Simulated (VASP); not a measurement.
# SbS in VASP: notebook

SbS is run at these levels: PBE; tasks: single point.

All numbers are computed with VASP 6.6.1; they aren't measurements. Logs are shortened: lines on timing, memory, paths and dates and some standing lists are left out, and cuts for length are marked.

## (1) The cell of the first run

The typed cell holds 4 atoms: a = 3.869 Å, b = 5.008 Å, c = 10.362 Å, α = 83.91°, β = 87.94°, γ = 89.42°.

## (2) Single point, PBE

INCAR

```
PREC     = Accurate       # precision mode
ENCUT    = 520            # plane-wave cutoff, eV
EDIFF    = 1E-7           # SCF threshold, eV
ISMEAR   = 0              # smearing method
SIGMA    = 0.1            # smearing width, eV
LREAL    = F              # projectors in reciprocal space
LASPH    = T              # aspherical terms in the spheres
NELM     = 100            # most SCF steps
ALGO     = Normal         # electronic algorithm
ISIF     = 2              # what is computed and relaxed
LWAVE    = F              # write WAVECAR
LCHARG   = T              # write CHGCAR
GGA      = PE             # functional
LELF     = T              # ELF
LVHAR    = T            
NBANDS   = 19             # bands
```

KPOINTS

```
regular mesh
0
Gamma
  12 8 4
```

POSCAR

```
SbS
1.0
    3.8694400000      0.0000000000      0.0000000000
    0.0508200000      5.0076330000      0.0000000000
    0.3726850000      1.0961060000     10.2975750000
Sb S
2 2
Direct
    0.2690680000      0.8076340000      0.4213060000
    0.7309320000      0.1923660000      0.5786940000
    0.7614900000      0.4245090000      0.3616560000
    0.2385100000      0.5754910000      0.6383440000
```

Potentials or basis: VASP PAW PBE potentials, release 64 (Sb, S).

Run with:

```bash
> cat potpaw_PBE.64/Sb/POTCAR potpaw_PBE.64/S/POTCAR > POTCAR
> mpirun -np 1 vasp_std > vasp.out
```

OUTCAR:

```text
PREC = Accurate
   ENCUT = 520
   EDIFF = 1E-7
   ISMEAR = 0
   LREAL = F
   LASPH = T
   NELM = 100
   ISIF = 2
   GGA = PE

 ion  position               nearest neighbor table
   1  0.269  0.808  0.421-   4 2.42   3 2.79   3 2.89   2 3.24   2 3.32
   2  0.731  0.192  0.579-   3 2.42   4 2.79   4 2.89   1 3.24   1 3.32
   3  0.761  0.425  0.362-   2 2.42   1 2.79   1 2.89
   4  0.239  0.575  0.638-   1 2.42   2 2.79   2 2.89

  LATTYP: Found a triclinic cell.
 ALAT       =    11.9781065760
 B/A-ratio  =     0.4180870186
 C/A-ratio  =     0.3230427093
 COS(alpha) =     0.0101479847
 COS(beta)  =     0.0353565897
 COS(gamma) =     0.5099071701

  Lattice vectors:

 A1 = (  -0.4235050000,  -6.1037390000, -10.2975750000)
 A2 = (  -0.0508200000,  -5.0076330000,   0.0000000000)
 A3 = (  -3.8694400000,   0.0000000000,   0.0000000000)

Analysis of symmetry for initial positions (statically):
=====================================================================
 Subroutine PRICEL returns:
 Original cell was already a primitive cell.

 Routine SETGRP: Setting up the symmetry group for a
 triclinic supercell.

 Subroutine GETGRP returns: Found  2 space group operations
 (whereof  2 operations were pure point group operations)
 out of a pool of  2 trial point group operations.

The static configuration has the point symmetry S_2 .

Analysis of symmetry for dynamics (positions and initial velocities):
=====================================================================
 Subroutine PRICEL returns:
 Original cell was already a primitive cell.

 Routine SETGRP: Setting up the symmetry group for a
 triclinic supercell.

 Subroutine GETGRP returns: Found  2 space group operations
 (whereof  2 operations were pure point group operations)
 out of a pool of  2 trial point group operations.

The dynamic configuration has the point symmetry S_2 .

 Subroutine INISYM returns: Found  2 space group operations
 (whereof  2 operations are pure point group operations),
 and found     1 'primitive' translations

----------------------------------------------------------------------------------------

                                     Primitive cell

  volume of cell :     199.5334

  direct lattice vectors                    reciprocal lattice vectors
     3.869440000  0.000000000  0.000000000     0.258435329 -0.002622733 -0.009073998
     0.050820000  5.007633000  0.000000000     0.000000000  0.199695145 -0.021256174
     0.372685000  1.096106000 10.297575000     0.000000000  0.000000000  0.097110242

  length of vectors
     3.869440000  5.007890867 10.362451127     0.258607880  0.200823246  0.097110242

  position of ions in fractional coordinates (direct lattice)
     0.269068000  0.807634000  0.421306000
     0.730932000  0.192366000  0.578694000
     0.761490000  0.424509000  0.361656000
     0.238510000  0.575491000  0.638344000

  ion indices of the primitive-cell ions
   primitive index   ion index
                 1           1
                 2           2
                 3           3
                 4           4

----------------------------------------------------------------------------------------

 KPOINTS: regular mesh

Automatic generation of k-mesh.
 Grid dimensions read from file:
 generate k-points for:   12    8    4

 Generating k-lattice:

  Cartesian coordinates                     Fractional coordinates (reciprocal lattice)
     0.021536277 -0.000218561 -0.000756167     0.083333333  0.000000000 -0.000000000
     0.000000000  0.024961893 -0.002657022     0.000000000  0.125000000 -0.000000000
     0.000000000  0.000000000  0.024277560     0.000000000  0.000000000  0.250000000

  Length of vectors
     0.021550657  0.025102906  0.024277560

  Shift w.r.t. Gamma in fractional coordinates (k-lattice)
     0.000000000  0.000000000  0.000000000

 Subroutine IBZKPT returns following result:
 ===========================================

 Found    196 irreducible k-points:

 Following reciprocal coordinates:
            Coordinates               Weight
  0.000000  0.000000  0.000000      1.000000
  0.083333 -0.000000 -0.000000      2.000000
  0.166667 -0.000000 -0.000000      2.000000
  0.250000  0.000000 -0.000000      2.000000
  0.333333  0.000000 -0.000000      2.000000
  0.416667 -0.000000  0.000000      2.000000
[... 16 lines left out ...]
  0.250000  0.250000  0.000000      2.000000
  0.333333  0.250000  0.000000      2.000000
 [... further k-points ...]
   k-points           NKPTS =    196   k-points in BZ     NKDIM =    196   number of bands    NBANDS=     19
   number of dos      NEDOS =    301   number of ions     NIONS =      4
   total plane-waves  NPLWV =  96000
   dimension x,y,z NGX =    30 NGY =   40 NGZ =   80
   dimension x,y,z NGXF=    60 NGYF=   80 NGZF=  160
   ions per type =               2   2
   NGX,Y,Z   is equivalent  to a cutoff of  12.89, 13.28, 12.83 a.u.
   NGXF,Y,Z  is equivalent  to a cutoff of  25.78, 26.56, 25.67 a.u.
 SYSTEM =  unknown system
   PREC   = accura    normal or accurate (medium, high low for compatibility)
   ISTART =      0    job   : 0-new  1-cont  2-samecut
   ICHARG =      2    charge: 1-file 2-atom 10-const
   ISPIN  =      1    spin polarized calculation?
   LNONCOLLINEAR =      F non collinear calculations
   LSORBIT =      F    spin-orbit coupling
   LASPH  =      T    aspherical Exc in radial PAW
   ENCUT  =  520.0 eV  38.22 Ry    6.18 a.u.   7.19  9.31 19.27*2*pi/ulx,y,z
   NELM   =    100;   NELMIN=  2; NELMDL= -5     # of ELM steps
   EDIFF  = 0.1E-06   stopping-criterion for ELM
   LREAL  =      F    real-space projection
   EDIFFG = 0.1E-05   stopping-criterion for IOM
   NSW    =      0    number of steps for IOM
   IBRION =     -1    ionic relax: 0-MD 1-quasi-New 2-CG
   NFREE  =      0    steps in history (QN), initial steepest desc. (CG)
   ISIF   =      2    stress and relaxation
   ISYM   =      2    0-nonsym 1-usesym 2-fastsym
   POTIM  = 0.5000    time-step for ionic-motion
   TEBEG  =    0.0;   TEEND  =   0.0 temperature during run
   PSTRESS=    0.0 pullay stress
   NELECT =      22.0000    total number of electrons
   NUPDOWN=      -1.0000    fix difference up-down
   EMIN   =  10.00;   EMAX   =-10.00  energy-range for DOS
   EFERMI =   0.00;   METHOD = LEGACY
   ISMEAR =     0;   SIGMA  =   0.10  broadening in eV -4-tet -1-fermi 0-gaus
   EFERMI_NEDOS =   21; number of points for ismear=-14 and -15
   IALGO  =     38    algorithm
   IMIX   =      4    mixing-type and parameters
     AMIX     =   0.40;   BMIX     =  1.00
     AMIX_MAG =   1.60;   BMIX_MAG =  1.00
  volume/ion in A,a.u.               =      49.88       336.63
  Fermi-wavevector in a.u.,A,eV,Ry     =   0.785014  1.483461  8.384541  0.616246
  Thomas-Fermi vector in A             =   1.889263
   LORBIT       =      0    0 simple, 1 ext, 2 COOP (PROOUT), +10 PAW based schemes
   GGA     = PE    functional components
   LHFCALC =     F    Hartree Fock is set to
   AEXX    =    0.0000 exact exchange contribution
   IVDW    =     0    specifies the selected vdW correction
   LEPSILON=     F    determine dielectric tensor
   LRPA    =     F    only Hartree local field effects (RPA)
 non-spin polarized calculation
 Gauss-broadening in eV      SIGMA  =   0.10
  energy-cutoff  :      520.00
  volume of cell :      199.53
 maximum number of plane-waves:      5395
 NGX is ok and might be reduce to    30
   NGX = 15   NGY = 19   NGZ = 39

 number of electron      22.0000001 magnetization

 Free energy of the ion-electron system (eV)
  ---------------------------------------------------
  ext. energy  EPLUGINS =         0.00000000
  ---------------------------------------------------
  free energy    TOTEN  =       -16.69788080 eV

  energy without entropy =      -16.69214487  energy(sigma->0) =      -16.69501284

 E-fermi :   1.0666     XC(G=0):  -5.7891

 val. band max:        1.0386453959   @ k =   0.0000   0.5000   0.5000
 cond. band min:       1.0908280222   @ k =   0.2500   0.5000  -0.0000
 fundamental gap:      0.0521826263
 Fermi energy:         1.0666235220

 k-point     1 :       0.0000    0.0000    0.0000
  band No.  band energies     occupation
      1     -13.4583      2.00000
      2     -11.7268      2.00000
      3      -7.9490      2.00000
      4      -7.5660      2.00000
      5      -3.6382      2.00000
      6      -3.3246      2.00000
[... 11 lines left out ...]
     18       4.8546      0.00000
     19       7.1999      0.00000

 k-point     2 :       0.0833   -0.0000   -0.0000
  band No.  band energies     occupation
      1     -13.4145      2.00000
      2     -11.7220      2.00000
      3      -7.9530      2.00000
      4      -7.5594      2.00000
      5      -3.6072      2.00000
      6      -3.2967      2.00000
[... 11 lines left out ...]
     18       5.1821      0.00000
     19       7.1516      0.00000

 k-point     3 :       0.1667   -0.0000   -0.0000
  band No.  band energies     occupation
      1     -13.2859      2.00000
      2     -11.7164      2.00000
      3      -7.9668      2.00000
      4      -7.5493      2.00000
      5      -3.5293      2.00000
      6      -3.2073      2.00000
[... 11 lines left out ...]
     18       5.8671      0.00000
     19       7.0151      0.00000

 k-point     4 :       0.2500    0.0000   -0.0000
  band No.  band energies     occupation
      1     -13.0818      2.00000
      2     -11.7350      2.00000
      3      -7.9880      2.00000
      4      -7.5606      2.00000
      5      -3.4550      2.00000
      6      -3.3062      2.00000
[... 407 lines left out ...]
     18       6.2786      0.00000
     19       6.9745      0.00000

 k-point    23 :       0.2500    0.2500    0.0000
  band No.  band energies     occupation
      1     -12.9462      2.00000
      2     -11.7534      2.00000
      3      -8.6741      2.00000
      4      -7.0439      2.00000
      5      -4.0880      2.00000
      6      -3.4406      2.00000
[... 11 lines left out ...]
     18       6.6714      0.00000
     19       7.0399      0.00000

 k-point    24 :       0.3333    0.2500    0.0000
  band No.  band energies     occupation
      1     -12.7065      2.00000
      2     -11.8151      2.00000
      3      -8.4152      2.00000
      4      -7.2466      2.00000
      5      -4.3543      2.00000
      6      -3.4693      2.00000
[... 11 lines left out ...]
     18       6.5167      0.00000
     19       6.9534      0.00000

 [... further k-points ...]

------------------------ aborting loop because EDIFF is reached ----------------------------------------

  FORCE on cell =-STRESS in cart. coord.  units (eV):
  Direction    XX          YY          ZZ          XY          YZ          ZX
  --------------------------------------------------------------------------------------
  -------------------------------------------------------------------------------------
  Total       -0.0004184     -0.1857154     -0.2093205     -0.1898261     -0.2320510      0.0026368
  in kB       -0.0033599     -1.4912238     -1.6807642     -1.5242314     -1.8632813      0.0211728
  external PRESSURE =      -1.0584493 kB  Pullay stress =       0.0000000 kB

 VOLUME and BASIS-vectors are now :
 -----------------------------------------------------------------------------
  energy-cutoff  :      520.00
  volume of cell :      199.53
      direct lattice vectors                 reciprocal lattice vectors
     3.869440000  0.000000000  0.000000000     0.258435329 -0.002622733 -0.009073998
     0.050820000  5.007633000  0.000000000     0.000000000  0.199695145 -0.021256174
     0.372685000  1.096106000 10.297575000     0.000000000  0.000000000  0.097110242

 POSITION                                       TOTAL-FORCE (eV/Angst)
 -----------------------------------------------------------------------------------
      1.23920      4.50613      4.33843        -0.081518      0.035033     -0.008376
      3.05374      1.59761      5.95914         0.081518     -0.035033      0.008376
      3.10290      2.52220      3.72418         0.045401      0.061006      0.071443
      1.19005      3.58154      6.57340        -0.045401     -0.061006     -0.071443
 -----------------------------------------------------------------------------------
    total drift:                                0.000000      0.000000     -0.000000

  FREE ENERGIE OF THE ION-ELECTRON SYSTEM (eV)
  ---------------------------------------------------
  free  energy   TOTEN  =       -16.6978808024 eV

  energy  without entropy=      -16.6921448729  energy(sigma->0) =      -16.69501284
```

It took 13 min on 1 thread of Intel Xeon 6975P-C (Granite Rapids), shared host; peak memory 0.76 GiB.

Results:

```
Free energy            : -16.6979 eV
Pressure               : -0.1 GPa
Largest force          : 0.104 eV/Å
Band gap on the k mesh : zero (bands 11 and 12 overlap by 2.53 eV)
```

Forces on the atoms (eV/Å):
```
Sb  -0.082  0.035 -0.008
Sb   0.082 -0.035  0.008
S    0.045  0.061  0.071
S   -0.045 -0.061 -0.071
```

Caveat: spin-orbit coupling is left out, which moves the levels of the heavy elements.

## (3) Single point, PBE (strained and its atoms moved)

INCAR

```
ALGO = Normal
EDIFF = 1E-6
ENCUT = 520
GGA = PE
ISIF = 2
ISMEAR = 0
LASPH = T
LCHARG = F
LREAL = F
LWAVE = F
NBANDS = 19
NELM = 100
PREC = Accurate
SIGMA = 0.1
```

KPOINTS

```
k-points
0
Gamma
  12 8 4
```

POSCAR

```
SbS
1.0
    3.8577155968      0.0090931840     -0.0429120896
    0.0624339530      5.0623356267     -0.0309599261
    0.2599315068      1.0464230849     10.0184337554
Sb S
2 2
Direct
    0.2720563507      0.8127254837      0.4149413947
    0.7498648548      0.1917862710      0.5867434680
    0.7511148981      0.4030774976      0.3627426636
    0.2269614027      0.5924109602      0.6355715026
```

Potentials or basis: VASP PAW PBE potentials, release 64 (Sb, S).

Run with:

```bash
> cat potpaw_PBE.64/Sb/POTCAR potpaw_PBE.64/S/POTCAR > POTCAR
> mpirun -np 1 vasp_std > vasp.out
```

It took 14 min on 1 thread of Intel Xeon 6975P-C (Granite Rapids), shared host; peak memory 0.74 GiB.

The run converged. Its results:

```yaml
Free_energy: -16.6395 eV
Pressure: -0.4 GPa
Largest_force: 0.534 eV/Å
Band_gap_on_the_k_mesh: zero (bands 11 and 12 overlap by 2.85 eV)
```

Forces on the atoms (eV/Å):
```
Sb  -0.064 -0.224 -0.184
Sb  -0.029  0.217 -0.023
S   -0.006  0.362 -0.180
S    0.099 -0.354  0.387
```

Stress tensor (GPa, compression positive):
```
-0.76 -0.09  0.15
-0.09 -1.24 -0.48
 0.15 -0.48  0.73
```

Levels at points of the mesh, in eV from the Fermi level:
```csv
k point,band 9,band 10,band 11,band 12,band 13,band 14
"(0.00, 0.00, 0.00)",-2.10,-1.53,1.15,1.90,2.11,2.26
"(0.50, 0.00, 0.00)",-2.74,-2.66,-1.74,-1.68,1.54,1.59
"(0.00, 0.50, 0.00)",-1.74,-1.47,-0.89,0.13,1.45,1.59
"(0.50, 0.50, 0.00)",-2.78,-2.63,1.05,1.19,2.08,2.16
"(0.00, 0.00, 0.50)",-2.11,-1.53,1.17,1.72,2.10,2.26
"(0.50, 0.00, 0.50)",-2.74,-2.66,-1.74,-1.68,1.54,1.58
"(0.00, 0.50, 0.50)",-1.74,-1.47,-0.89,0.13,1.46,1.61
"(0.50, 0.50, 0.50)",-2.78,-2.63,1.05,1.19,2.08,2.16
```

Caveat: the cell differs from its parent crystal (strained and its atoms moved); spin-orbit coupling is left out, which moves the levels of the heavy elements.

The gap in the log of VASP goes by the Fermi energy; the results here count the filled bands.